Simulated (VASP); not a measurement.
Input of a VASP 6.6.1 run:

File INCAR:

```
ALGO = Normal
EDIFF = 1E-6
ENCUT = 500
GGA = PE
GGA_COMPAT = False
ISIF = 2
ISMEAR = 0
LASPH = True
LCHARG = False
LREAL = False
LWAVE = False
NBANDS = 46
NELM = 120
PREC = Accurate
SIGMA = 0.15
```

Contents of KPOINTS:

```
k-points
0
Gamma
  3 3 2
```

Contents of POSCAR:

```
In2SiS
1.0
    1.8844979786     -5.5924786534      0.0000000000
    1.8844979786      5.5924786534      0.0000000000
    0.0000000000      0.0000000000      8.9867966862
In Si S
4 2 2
Direct
    0.3604780313      0.6395219687      0.4810405019
    0.6395219687      0.3604780313      0.5189594981
    0.6395219687      0.3604780313     -0.0189594981
    0.3604780313      0.6395219687      1.0189594981
    0.0627729882      0.9372270118      0.7500000000
    0.9372270118      0.0627729882      0.2500000000
    0.8710308274      0.1289691726      0.7500000000
    0.1289691726      0.8710308274      0.2500000000
```

Potentials or basis: VASP PAW PBE potentials, release 64 (In_d, Si, S).

Run with:

```sh
$ cat potpaw_PBE.64/In_d/POTCAR potpaw_PBE.64/Si/POTCAR potpaw_PBE.64/S/POTCAR > POTCAR
$ mpirun -np 1 vasp_std > vasp.out
```

Question: Predict the largest force.

Answer: 0.057 eV/Å.

Question: Predict the band gap on the k mesh.

Answer: Zero (bands 36 and 37 overlap by 1.72 eV).

Question: Estimate the pressure.

Answer: 0.3 GPa.

Forces on the atoms (eV/Å):
```
In   0.000 -0.015 -0.013
In   0.000  0.015  0.013
In   0.000  0.015 -0.013
In   0.000 -0.015  0.013
Si   0.000  0.053  0.000
Si   0.000 -0.053  0.000
S    0.000 -0.057  0.000
S    0.000  0.057  0.000
```

Caveat: the k points lie up to 0.59 Å⁻¹ apart, too coarse for converged energies and pressures of a metal; spin-orbit coupling is left out, which moves the levels of the heavy elements.

Run time: the PBE single point behind this (8 atoms in its input) took 2.1 min of wall time on one MPI rank of Intel Xeon 8481C. The host was shared with other jobs.
